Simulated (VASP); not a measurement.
# PbO2 in VASP: settings compared

The runs below take PbO2 through single point, with LDA, PBEsol, PBE, r2SCAN.

Everything below comes from runs of VASP 6.6.1. Logs are shortened: lines on timing, memory, paths and dates and some standing lists are left out, and cuts for length are marked.

**1. The cell of the first run**

The cell holds a slab with vacuum, 3 atoms: a = 3.369 Å, b = 3.369 Å, c = 28.789 Å, α = 90.00°, β = 90.00°, γ = 120.00°.

**2. Single point, LDA**

Contents of INCAR:

```
  PREC = Accurate
  ENCUT = 520
  EDIFF = 1E-6
  ISMEAR = 0
  SIGMA = 0.01
  LREAL = F
  LASPH = T
  NELM = 100
  ALGO = Normal
  ISIF = 2
  LWAVE = F
  LCHARG = T
  LDIPOL = T
  IDIPOL = 3
  DIPOL = 0.5 0.5 0.313
  GGA = CA
  LELF = T
  LVHAR = T
  LVACPOTAV = T
  NBANDS = 20
```

Contents of KPOINTS:

```
Automatic mesh
0
Gamma
  12 12 1
```

Contents of POSCAR:

```
PbO2
1.0
    3.3690072220      0.0000000000      0.0000000000
   -1.6845036110      2.9176458398      0.0000000000
    0.0000000000      0.0000000000     28.7887581544
Pb O
1 2
Direct
    0.0000000000      0.0000000000      0.3126220295
    0.3333333333      0.6666666667      0.3487509888
    0.6666666667      0.3333333333      0.2764930702
```

Potentials or basis: VASP PAW LDA potentials, release 64 (Pb_d, O).

Run with:

```console
$ cat potpaw_LDA.64/Pb_d/POTCAR potpaw_LDA.64/O/POTCAR > POTCAR
$ mpirun -np 1 vasp_std > vasp.out
```

OUTCAR:

```text
PREC = Accurate
   ENCUT = 520
   EDIFF = 1E-6
   ISMEAR = 0
   LREAL = F
   LASPH = T
   NELM = 100
   ISIF = 2
   GGA = CA

 ion  position               nearest neighbor table
   1  0.000  0.000  0.313-   2 2.21   3 2.21   3 2.21   2 2.21   3 2.21   2 2.21
   2  0.333  0.667  0.349-   1 2.21   1 2.21   1 2.21
   3  0.667  0.333  0.276-   1 2.21   1 2.21   1 2.21

  LATTYP: Found a hexagonal cell.
 ALAT       =     3.3690072220
 C/A-ratio  =     8.5451755539

  Lattice vectors:

 A1 = (   3.3690072220,   0.0000000000,   0.0000000000)
 A2 = (  -1.6845036110,   2.9176458398,   0.0000000000)
 A3 = (   0.0000000000,   0.0000000000,  28.7887581544)

Analysis of symmetry for initial positions (statically):
=====================================================================
 Subroutine PRICEL returns:
 Original cell was already a primitive cell.

 Routine SETGRP: Setting up the symmetry group for a
 hexagonal supercell.

 Subroutine GETGRP returns: Found 12 space group operations
 (whereof  6 operations were pure point group operations)
 out of a pool of 24 trial point group operations.

The static configuration has the point symmetry C_3v.
 The point group associated with its full space group is D_3d.

Analysis of symmetry for dynamics (positions and initial velocities):
=====================================================================
 Subroutine PRICEL returns:
 Original cell was already a primitive cell.

 Routine SETGRP: Setting up the symmetry group for a
 hexagonal supercell.

 Subroutine GETGRP returns: Found 12 space group operations
 (whereof  6 operations were pure point group operations)
 out of a pool of 24 trial point group operations.

The dynamic configuration has the point symmetry C_3v.
 The point group associated with its full space group is D_3d.

 Subroutine INISYM returns: Found 12 space group operations
 (whereof  6 operations are pure point group operations),
 and found     1 'primitive' translations

----------------------------------------------------------------------------------------

                                     Primitive cell

  volume of cell :     282.9811

  direct lattice vectors                    reciprocal lattice vectors
     3.369007222  0.000000000  0.000000000     0.296823347  0.171371039  0.000000000
    -1.684503611  2.917645840  0.000000000     0.000000000  0.342742079  0.000000000
     0.000000000  0.000000000 28.788758154     0.000000000  0.000000000  0.034735781

  length of vectors
     3.369007222  3.369007222 28.788758154     0.342742079  0.342742079  0.034735781

  position of ions in fractional coordinates (direct lattice)
     0.000000000  0.000000000  0.312622029
     0.333333333  0.666666667  0.348750989
     0.666666667  0.333333333  0.276493070

  ion indices of the primitive-cell ions
   primitive index   ion index
                 1           1
                 2           2
                 3           3

----------------------------------------------------------------------------------------

 KPOINTS: Automatic mesh

Automatic generation of k-mesh.
 Grid dimensions read from file:
 generate k-points for:   12   12    1

 Generating k-lattice:

  Cartesian coordinates                     Fractional coordinates (reciprocal lattice)
     0.024735279  0.014280920  0.000000000     0.083333333  0.000000000  0.000000000
     0.000000000  0.028561840  0.000000000     0.000000000  0.083333333  0.000000000
     0.000000000  0.000000000  0.034735781     0.000000000  0.000000000  1.000000000

  Length of vectors
     0.028561840  0.028561840  0.034735781

  Shift w.r.t. Gamma in fractional coordinates (k-lattice)
     0.000000000  0.000000000  0.000000000

 Subroutine IBZKPT returns following result:
 ===========================================

 Found     19 irreducible k-points:

 Following reciprocal coordinates:
            Coordinates               Weight
  0.000000  0.000000  0.000000      1.000000
  0.083333  0.000000  0.000000      6.000000
  0.166667 -0.000000  0.000000      6.000000
  0.250000  0.000000  0.000000      6.000000
  0.333333 -0.000000  0.000000      6.000000
  0.416667 -0.000000  0.000000      6.000000
[... 11 lines left out ...]
  0.333333  0.250000  0.000000     12.000000
  0.333333  0.333333  0.000000      2.000000
   k-points           NKPTS =     19   k-points in BZ     NKDIM =     19   number of bands    NBANDS=     20
   number of dos      NEDOS =    301   number of ions     NIONS =      3
   total plane-waves  NPLWV = 169344
   dimension x,y,z NGX =    28 NGY =   28 NGZ =  216
   dimension x,y,z NGXF=    56 NGYF=   56 NGZF=  432
   ions per type =               1   2
   NGX,Y,Z   is equivalent  to a cutoff of  13.82, 13.82, 12.47 a.u.
   NGXF,Y,Z  is equivalent  to a cutoff of  27.63, 27.63, 24.95 a.u.
 SYSTEM =  unknown system
   PREC   = accura    normal or accurate (medium, high low for compatibility)
   ISTART =      0    job   : 0-new  1-cont  2-samecut
   ICHARG =      2    charge: 1-file 2-atom 10-const
   ISPIN  =      1    spin polarized calculation?
   LNONCOLLINEAR =      F non collinear calculations
   LSORBIT =      F    spin-orbit coupling
   LASPH  =      T    aspherical Exc in radial PAW
   ENCUT  =  520.0 eV  38.22 Ry    6.18 a.u.   6.26  6.26 53.53*2*pi/ulx,y,z
   NELM   =    100;   NELMIN=  2; NELMDL= -5     # of ELM steps
   EDIFF  = 0.1E-05   stopping-criterion for ELM
   LREAL  =      F    real-space projection
   EDIFFG = 0.1E-04   stopping-criterion for IOM
   NSW    =      0    number of steps for IOM
   IBRION =     -1    ionic relax: 0-MD 1-quasi-New 2-CG
   NFREE  =      0    steps in history (QN), initial steepest desc. (CG)
   ISIF   =      2    stress and relaxation
   ISYM   =      2    0-nonsym 1-usesym 2-fastsym
   POTIM  = 0.5000    time-step for ionic-motion
   TEBEG  =    0.0;   TEEND  =   0.0 temperature during run
   PSTRESS=    0.0 pullay stress
   NELECT =      26.0000    total number of electrons
   NUPDOWN=      -1.0000    fix difference up-down
   EMIN   =  10.00;   EMAX   =-10.00  energy-range for DOS
   EFERMI =   0.00;   METHOD = LEGACY
   ISMEAR =     0;   SIGMA  =   0.01  broadening in eV -4-tet -1-fermi 0-gaus
   EFERMI_NEDOS =   21; number of points for ismear=-14 and -15
   IALGO  =     38    algorithm
   IMIX   =      4    mixing-type and parameters
     AMIX     =   0.40;   BMIX     =  1.00
     AMIX_MAG =   1.60;   BMIX_MAG =  1.00
  volume/ion in A,a.u.               =      94.33       636.55
  Fermi-wavevector in a.u.,A,eV,Ry     =   0.738720  1.395979  7.424807  0.545708
  Thomas-Fermi vector in A             =   1.832711
   LORBIT       =      0    0 simple, 1 ext, 2 COOP (PROOUT), +10 PAW based schemes
   GGA     = CA    functional components
   LHFCALC =     F    Hartree Fock is set to
   AEXX    =    0.0000 exact exchange contribution
   IVDW    =     0    specifies the selected vdW correction
   LEPSILON=     F    determine dielectric tensor
   LRPA    =     F    only Hartree local field effects (RPA)
 non-spin polarized calculation
 Gauss-broadening in eV      SIGMA  =   0.01
  energy-cutoff  :      520.00
  volume of cell :      282.98
 maximum number of plane-waves:      7644
 NGX is ok and might be reduce to    28
   NGX = 13   NGY = 13   NGZ =107

 dipolmoment           0.000000      0.000000     -0.000000 electrons x Angstroem

 number of electron      26.0000013 magnetization

 dipolmoment           0.000000      0.000000      0.000000 electrons x Angstroem

 Free energy of the ion-electron system (eV)
  ---------------------------------------------------
  ext. energy  EPLUGINS =         0.00000000
  ---------------------------------------------------
  free energy    TOTEN  =       -17.79818499 eV

  energy without entropy =      -17.79818499  energy(sigma->0) =      -17.79818499

 E-fermi :  -6.5017     XC(G=0):  -2.0309

 val. band max:       -6.6003197345   @ k =   0.4167   0.1667   0.0000
 cond. band min:      -5.2326084560   @ k =   0.0000   0.0000   0.0000
 fundamental gap:      1.3677112785
 Fermi energy:        -6.5016870596

 k-point     1 :       0.0000    0.0000    0.0000
  band No.  band energies     occupation
      1     -24.3680      2.00000
      2     -22.2655      2.00000
      3     -21.7592      2.00000
      4     -21.7592      2.00000
      5     -21.3610      2.00000
      6     -21.3590      2.00000
[... 12 lines left out ...]
     19       2.1863      0.00000
     20       2.6283      0.00000

 k-point     2 :       0.0833    0.0000    0.0000
  band No.  band energies     occupation
      1     -24.2939      2.00000
      2     -22.6254      2.00000
      3     -21.7332      2.00000
      4     -21.5105      2.00000
      5     -21.3616      2.00000
      6     -21.3557      2.00000
[... 12 lines left out ...]
     19       2.3096      0.00000
     20       2.7056      0.00000

 k-point     3 :       0.1667   -0.0000    0.0000
  band No.  band energies     occupation
      1     -24.0935      2.00000
      2     -23.0788      2.00000
      3     -21.6660      2.00000
      4     -21.4852      2.00000
      5     -21.3635      2.00000
      6     -21.3396      2.00000
[... 12 lines left out ...]
     19       2.6794      0.00000
     20       2.7512      0.00000

 k-point     4 :       0.2500    0.0000    0.0000
  band No.  band energies     occupation
      1     -23.8961      2.00000
      2     -23.3420      2.00000
      3     -21.5927      2.00000
      4     -21.5240      2.00000
      5     -21.3441      2.00000
      6     -21.3181      2.00000
[... 314 lines left out ...]
 k-point    18 :       0.3333    0.2500    0.0000
  band No.  band energies     occupation
      1     -23.8748      2.00000
      2     -23.4812      2.00000
      3     -21.5108      2.00000
      4     -21.4055      2.00000
      5     -21.3105      2.00000
      6     -20.4143      2.00000
[... 12 lines left out ...]
     19       5.2950      0.00000
     20       6.1597      0.00000

 k-point    19 :       0.3333    0.3333    0.0000
  band No.  band energies     occupation
      1     -23.6988      2.00000
      2     -23.6988      2.00000
      3     -21.4437      2.00000
      4     -21.4437      2.00000
      5     -21.3314      2.00000
      6     -19.9424      2.00000
[... 12 lines left out ...]
     19       5.5556      0.00000
     20       5.6084      0.00000

------------------------ aborting loop because EDIFF is reached ----------------------------------------

  FORCE on cell =-STRESS in cart. coord.  units (eV):
  Direction    XX          YY          ZZ          XY          YZ          ZX
  --------------------------------------------------------------------------------------
  -------------------------------------------------------------------------------------
  Total       -0.7796284     -0.7796284     -0.3393484      0.0000000      0.0000000      0.0000000
  in kB       -4.4140858     -4.4140858     -1.9213168      0.0000000      0.0000000      0.0000000
  external PRESSURE =      -3.5831628 kB  Pullay stress =       0.0000000 kB

 VOLUME and BASIS-vectors are now :
 -----------------------------------------------------------------------------
  energy-cutoff  :      520.00
  volume of cell :      282.98
      direct lattice vectors                 reciprocal lattice vectors
     3.369007222  0.000000000  0.000000000     0.296823347  0.171371039  0.000000000
    -1.684503611  2.917645840  0.000000000     0.000000000  0.342742079  0.000000000
     0.000000000  0.000000000 28.788758154     0.000000000  0.000000000  0.034735781

 POSITION                                       TOTAL-FORCE (eV/Angst)
 -----------------------------------------------------------------------------------
      0.00000      0.00000      9.00000         0.000000     -0.000000     -0.000000
     -0.00000      1.94510     10.04011         0.000000     -0.000000     -0.136867
      1.68450      0.97255      7.95989        -0.000000      0.000000      0.136867
 -----------------------------------------------------------------------------------
    total drift:                                0.000000      0.000000     -0.000028

  FREE ENERGIE OF THE ION-ELECTRON SYSTEM (eV)
  ---------------------------------------------------
  free  energy   TOTEN  =       -17.7981849891 eV

  energy  without entropy=      -17.7981849891  energy(sigma->0) =      -17.79818499

 vacuum level on the upper side and lower side of the slab         1.814         1.814
```

It took 6.2 min on 1 thread of Intel Xeon 8259CL, shared host; peak memory 0.37 GiB.

Results:

```yaml
Free_energy: -17.7982 eV
Largest_force: 0.137 eV/Å
Band_gap_on_the_k_mesh: 1.37 eV (least direct gap 1.71 eV)
```

Forces in eV/Å, atoms in the order of the input:
```
Pb   0.000  0.000  0.000
O    0.000  0.000 -0.137
O    0.000  0.000  0.137
```

Caveat: spin-orbit coupling is left out, which moves the levels of the heavy elements.

[end of part 1 of 2]
